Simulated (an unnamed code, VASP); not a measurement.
Two plane-wave programs on NaSe3

```
Na Se
1.0
     4.41082    0.00000    0.00000
     0.00000    4.41082    0.00000
     0.00000    0.00000    4.41082
Na Se
1 3
Direct
  0.00000 0.00000 0.00000
  0.00000 0.50000 0.50000
  0.50000 0.00000 0.50000
  0.50000 0.50000 0.00000
```

Alike in both runs: task relaxation of cell and atoms; functional PBE; k mesh 10 × 10 × 10; occupations gaussian, width 0.1 eV; no spin polarisation.

|  | VASP | unnamed code |
| --- | --- | --- |
| version | VASP 6.6.1 | unnamed code |
| potentials or method | VASP PAW PBE potentials, release 64 (Na_pv, Se) | scalar-relativistic, plane waves, PAW |
| plane-wave cutoff (eV) | 600 | 420 |
| valence electrons in the cell | 25 | 57 |

```tsv
	VASP	unnamed code	unnamed code less VASP
gap on the k mesh at the Fermi level, each at its own relaxed structure (eV)	none	none	-
relaxed volume (Å³/atom)	21.45	21.45	0.000
relaxed length of the cell vector where the two differ most in proportion (Å)	4.411	4.411	0.0000
```

A gap of «none» marks a metal or a gap that the smearing closes. VASP's potentials hold 25 valence electrons a cell and the unnamed code's 57, so a difference there can come from the potentials and not from the codes.

Noted on VASP's run: the relaxation stopped at its first step, so nothing moved.

Run times:

|  | VASP | unnamed code |
| --- | --- | --- |
| wall time | not given | 32 s |
| run on | 1 core | 1 thread |
| processor | Intel Xeon Platinum 8488C (Sapphire Rapids) | Arm Neoverse N1 |
| launch command | `mpirun -np 1 vasp_std > vasp.out` | `dft run input.yaml --threads 1 --pin off --max-ram 2560MiB --backend cpu --events-out ev --progress --plain --runs-dir out` |

Each time is that of a single run on a host shared with other jobs, which can slow it. The unnamed code's time covers its whole relaxation, of 2 steps. The unnamed code was a development build.
